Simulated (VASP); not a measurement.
# LiSi16 (a cell with a defect) in VASP: relaxation of the atoms with PBE

Aim: the relaxation of the atoms of LiSi16 (a cell with a defect) with PBE.

Everything below comes from runs of VASP 6.6.1. Logs are shortened: lines on timing, memory, paths and dates and some standing lists are left out, and cuts for length are marked.

### Step 1. The cell of the first run

The cell holds a defect, 17 atoms: a = 7.679 Å, b = 7.679 Å, c = 7.679 Å, α = 60.00°, β = 60.00°, γ = 60.00°.

### Step 2. Relaxation of the atoms, PBE

Input file INCAR:

```
  PREC = Accurate
  ENCUT = 520
  EDIFF = 1E-7
  ISMEAR = 0
  SIGMA = 0.05
  LREAL = Auto
  LASPH = T
  NELM = 80
  ALGO = Normal
  ISIF = 2
  LWAVE = F
  LCHARG = F
  GGA = PE
  IBRION = 2
  NSW = 80
  EDIFFG = -0.03
  NELECT = 66.0
```

Input file KPOINTS:

```
regular mesh
0
Gamma
  2 2 2
```

Input file POSCAR:

```
LiSi16
1.0
    0.0000000000      5.4300000000      5.4300000000
    5.4300000000      0.0000000000      5.4300000000
    5.4300000000      5.4300000000      0.0000000000
Si Li
16 1
Direct
    0.0000000000      0.0000000000      0.0000000000
    0.1250000000      0.1250000000      0.1250000000
    0.0000000000      0.0000000000      0.5000000000
    0.1250000000      0.1250000000      0.6250000000
    0.0000000000      0.5000000000      0.0000000000
    0.1250000000      0.6250000000      0.1250000000
    0.0000000000      0.5000000000      0.5000000000
    0.1250000000      0.6250000000      0.6250000000
    0.5000000000      0.0000000000      0.0000000000
    0.6250000000      0.1250000000      0.1250000000
    0.5000000000      0.0000000000      0.5000000000
    0.6250000000      0.1250000000      0.6250000000
    0.5000000000      0.5000000000      0.0000000000
    0.6250000000      0.6250000000      0.1250000000
    0.5000000000      0.5000000000      0.5000000000
    0.6250000000      0.6250000000      0.6250000000
    0.8829309000      0.3682938000      0.3806143000
```

Potentials or basis: VASP PAW PBE potentials, release 64 (Si, Li_sv).

Launch:

```bash
cat potpaw_PBE.64/Si/POTCAR potpaw_PBE.64/Li_sv/POTCAR > POTCAR
mpirun -np 1 vasp_std > vasp.out
```

OUTCAR:

```text
PREC = Accurate
   ENCUT = 520
   EDIFF = 1E-7
   ISMEAR = 0
   LREAL = Auto
   LASPH = T
   NELM = 80
   ISIF = 2
   GGA = PE
   IBRION = 2
   NSW = 80
   EDIFFG = -0.03
   NELECT = 66.0

 ion  position               nearest neighbor table
   1  0.000  0.000  0.000-   2 2.35   4 2.35   6 2.35  10 2.35
   2  0.125  0.125  0.125-   1 2.35   3 2.35   5 2.35   9 2.35  17 2.71
   3  0.000  0.000  0.500-  17 2.31   4 2.35   8 2.35  12 2.35   2 2.35
   4  0.125  0.125  0.625-   1 2.35   3 2.35   7 2.35  11 2.35  17 2.64
   5  0.000  0.500  0.000-   2 2.35   6 2.35   8 2.35  14 2.35  17 2.39
   6  0.125  0.625  0.125-   1 2.35   5 2.35   7 2.35  13 2.35  17 2.71
   7  0.000  0.500  0.500-  17 2.31   6 2.35   8 2.35  16 2.35   4 2.35
   8  0.125  0.625  0.625-   3 2.35   5 2.35   7 2.35  15 2.35
   9  0.500  0.000  0.000-   2 2.35  10 2.35  12 2.35  14 2.35
  10  0.625  0.125  0.125-   1 2.35   9 2.35  11 2.35  13 2.35
  11  0.500  0.000  0.500-   4 2.35  10 2.35  12 2.35  16 2.35
  12  0.625  0.125  0.625-   3 2.35   9 2.35  11 2.35  15 2.35  17 2.72
  13  0.500  0.500  0.000-   6 2.35  10 2.35  14 2.35  16 2.35
  14  0.625  0.625  0.125-   5 2.35   9 2.35  13 2.35  15 2.35  17 2.79
  15  0.500  0.500  0.500-   8 2.35  12 2.35  14 2.35  16 2.35  17 2.40
  16  0.625  0.625  0.625-   7 2.35  11 2.35  13 2.35  15 2.35  17 2.72
  17  0.883  0.368  0.381-   7 2.31   3 2.31   5 2.39  15 2.40   4 2.64   6 2.71   2 2.71  16 2.72
                            12 2.72  14 2.79

  LATTYP: Found a face centered cubic cell.
 ALAT       =    10.8600000000

  Lattice vectors:

 A1 = (   0.0000000000,   5.4300000000,   5.4300000000)
 A2 = (   5.4300000000,   0.0000000000,   5.4300000000)
 A3 = (   5.4300000000,   5.4300000000,   0.0000000000)

Analysis of symmetry for initial positions (statically):
=====================================================================
 Subroutine PRICEL returns:
 Original cell was already a primitive cell.

 Routine SETGRP: Setting up the symmetry group for a
 face centered cubic supercell.

 Subroutine GETGRP returns: Found  1 space group operations
 (whereof  1 operations were pure point group operations)
 out of a pool of 48 trial point group operations.

The static configuration has the point symmetry C_1 .

Analysis of symmetry for dynamics (positions and initial velocities):
=====================================================================
 Subroutine PRICEL returns:
 Original cell was already a primitive cell.

 Routine SETGRP: Setting up the symmetry group for a
 face centered cubic supercell.

 Subroutine GETGRP returns: Found  1 space group operations
 (whereof  1 operations were pure point group operations)
 out of a pool of 48 trial point group operations.

The dynamic configuration has the point symmetry C_1 .
[... 105 lines left out ...]
   ICHARG =      2    charge: 1-file 2-atom 10-const
   ISPIN  =      1    spin polarized calculation?
   LNONCOLLINEAR =      F non collinear calculations
   LSORBIT =      F    spin-orbit coupling
   LASPH  =      T    aspherical Exc in radial PAW
   ENCUT  =  520.0 eV  38.22 Ry    6.18 a.u.  14.28 14.28 14.28*2*pi/ulx,y,z
   NELM   =     80;   NELMIN=  2; NELMDL= -5     # of ELM steps
   EDIFF  = 0.1E-06   stopping-criterion for ELM
   LREAL  =      T    real-space projection
   EDIFFG = -.3E-01   stopping-criterion for IOM
   NSW    =     80    number of steps for IOM
   IBRION =      2    ionic relax: 0-MD 1-quasi-New 2-CG
   NFREE  =      1    steps in history (QN), initial steepest desc. (CG)
   ISIF   =      2    stress and relaxation
   ISYM   =      2    0-nonsym 1-usesym 2-fastsym
   POTIM  = 0.5000    time-step for ionic-motion
   TEBEG  =    0.0;   TEEND  =   0.0 temperature during run
   PSTRESS=    0.0 pullay stress
   NELECT =      66.0000    total number of electrons
   NUPDOWN=      -1.0000    fix difference up-down
   EMIN   =  10.00;   EMAX   =-10.00  energy-range for DOS
   EFERMI =   0.00;   METHOD = LEGACY
   ISMEAR =     0;   SIGMA  =   0.05  broadening in eV -4-tet -1-fermi 0-gaus
   EFERMI_NEDOS =   21; number of points for ismear=-14 and -15
   IALGO  =     38    algorithm
   IMIX   =      4    mixing-type and parameters
     AMIX     =   0.40;   BMIX     =  1.00
     AMIX_MAG =   1.60;   BMIX_MAG =  1.00
  volume/ion in A,a.u.               =      18.84       127.11
  Fermi-wavevector in a.u.,A,eV,Ry     =   0.967044  1.827449 12.723821  0.935174
  Thomas-Fermi vector in A             =   2.096897
   LORBIT       =      0    0 simple, 1 ext, 2 COOP (PROOUT), +10 PAW based schemes
   GGA     = PE    functional components
   LHFCALC =     F    Hartree Fock is set to
   AEXX    =    0.0000 exact exchange contribution
   IVDW    =     0    specifies the selected vdW correction
   LEPSILON=     F    determine dielectric tensor
   LRPA    =     F    only Hartree local field effects (RPA)
 conjugate gradient relaxation of ions
 non-spin polarized calculation
 Gauss-broadening in eV      SIGMA  =   0.05
  energy-cutoff  :      520.00
  volume of cell :      320.21
 maximum number of plane-waves:      8646
 NGX is ok and might be reduce to    60

--------------------------------------- Ionic step        1  -------------------------------------------

 number of electron      66.0000002 magnetization

 Free energy of the ion-electron system (eV)
  ---------------------------------------------------
  ext. energy  EPLUGINS =         0.00000000
  ---------------------------------------------------
  free energy    TOTEN  =       -93.39092743 eV

  energy without entropy =      -93.39092743  energy(sigma->0) =      -93.39092743

------------------------ aborting loop because EDIFF is reached ----------------------------------------

  FORCE on cell =-STRESS in cart. coord.  units (eV):
  Direction    XX          YY          ZZ          XY          YZ          ZX
  --------------------------------------------------------------------------------------
  -------------------------------------------------------------------------------------
  Total       -1.0029710     -0.9827767     -1.0030342      0.0357457     -0.0308424      0.4375360
  in kB       -5.0184485     -4.9174048     -5.0187648      0.1788565     -0.1543223      2.1892477
  external PRESSURE =      -4.9848727 kB  Pullay stress =       0.0000000 kB
[... 344 lines left out ...]
--------------------------------------- Ionic step        8  -------------------------------------------

 number of electron      65.9999999 magnetization

 Free energy of the ion-electron system (eV)
  ---------------------------------------------------
  ext. energy  EPLUGINS =         0.00000000
  ---------------------------------------------------
  free energy    TOTEN  =       -93.51359757 eV

  energy without entropy =      -93.51359757  energy(sigma->0) =      -93.51359757

 E-fermi :   6.3381     XC(G=0):  -9.4409

 val. band max:        6.0423916818   @ k =   0.0000   0.0000   0.0000
 cond. band min:       6.6827045054   @ k =   0.0000   0.0000   0.0000
 fundamental gap:      0.6403128236
 Fermi energy:         6.3381456589

 k-point     1 :       0.0000    0.0000    0.0000
  band No.  band energies     occupation
      1     -40.3790      2.00000
      2      -5.9232      2.00000
      3      -3.6730      2.00000
      4      -3.6110      2.00000
      5      -3.6110      2.00000
      6      -3.6106      2.00000
[... 393 lines left out ...]
  FREE ENERGIE OF THE ION-ELECTRON SYSTEM (eV)
  ---------------------------------------------------
  free  energy   TOTEN  =       -93.5135975654 eV

  energy  without entropy=      -93.5135975654  energy(sigma->0) =      -93.51359757

 reached required accuracy - stopping structural energy minimisation
```

OSZICAR:

```text
N       E                     dE             d eps       ncg     rms          rms(c)
DAV:   1     0.194592187450E+03    0.19459E+03   -0.25561E+04   672   0.132E+03
[... 63 lines left out ...]
       N       E                     dE             d eps       ncg     rms          rms(c)
DAV:   1    -0.935133578166E+02   -0.52436E-03   -0.30169E-01   672   0.201E+00    0.498E-02
DAV:   2    -0.935136024741E+02   -0.24466E-03   -0.28012E-03   720   0.208E-01    0.252E-02
DAV:   3    -0.935136002302E+02    0.22439E-05   -0.86315E-05   984   0.371E-02    0.139E-02
DAV:   4    -0.935135975259E+02    0.27043E-05   -0.10272E-05   846   0.130E-02    0.414E-03
DAV:   5    -0.935135975909E+02   -0.65017E-07   -0.22289E-06  1016   0.565E-03    0.220E-03
DAV:   6    -0.935135975654E+02    0.25507E-07   -0.14350E-07   488   0.146E-03
   8 F= -.93513598E+02 E0= -.93513598E+02  d E =-.764072E-03
```

It took 19 min on 1 thread of Intel Xeon 8481C, shared host; peak memory 0.54 GiB.

What came out:

| Item | Value |
| --- | --- |
| Free energy | -93.5136 eV |
| Energy gained by relaxing | 7.2 meV/atom |
| Ionic steps | 8 |
| Largest force after relaxing | 0.021 eV/Å |

Forces on the atoms (eV/Å):
```
Si  -0.003  0.008  0.003
Si   0.008  0.001 -0.002
Si   0.007  0.000  0.009
Si   0.000 -0.003  0.000
Si  -0.012 -0.003  0.012
Si   0.002  0.001 -0.008
Si  -0.009 -0.001 -0.008
Si   0.000 -0.003  0.000
Si  -0.003  0.002 -0.002
Si   0.000  0.000  0.000
Si   0.002  0.008 -0.002
Si  -0.003  0.001  0.008
Si   0.002  0.002  0.003
Si   0.000  0.012  0.000
Si   0.013 -0.006 -0.013
Si  -0.008  0.001  0.003
Li   0.002 -0.021 -0.002
```

The path:
```
step  energy change (eV)  largest force (eV/Å)  pressure (GPa)
   1              0.0000                1.0811           -0.50
   2             -0.1163                0.1780           -0.58
   3             -0.1164                0.1748           -0.58
   4             -0.1198                0.1490           -0.57
   5             -0.1201                0.1389           -0.57
   6             -0.1217                0.0764           -0.57
   7             -0.1219                0.0607           -0.57
   8             -0.1227                0.0211           -0.57
```

Final structure:
```
Si Li
1.0
     0.00000    5.43000    5.43000
     5.43000    0.00000    5.43000
     5.43000    5.43000    0.00000
Si Li
16 1
Direct
  0.99738 0.00082 0.00098
  0.12706 0.12244 0.12351
  0.00293 0.99186 0.50286
  0.12722 0.12279 0.62721
  0.00225 0.50178 0.99420
  0.12706 0.62699 0.12351
  0.00294 0.50237 0.50286
  0.12644 0.62378 0.62603
  0.50085 0.00073 0.00082
  0.62490 0.12508 0.12494
  0.50098 0.00080 0.49742
  0.62362 0.12238 0.62702
  0.50085 0.49760 0.00082
  0.62320 0.62689 0.12302
  0.49464 0.50166 0.50205
  0.62363 0.62697 0.62703
  0.87700 0.37334 0.37634
```

Caveat: the k points lie up to 0.50 Å⁻¹ apart; the cell carries a net charge on a neutralising background, which shifts energy and pressure; the cell is charged against a uniform background, so pressure and absolute levels hang on convention; the cutoff is under 1.25 times the usual one of these potentials, so pressure, stress and relaxed cells hold a basis-set (Pulay) error.
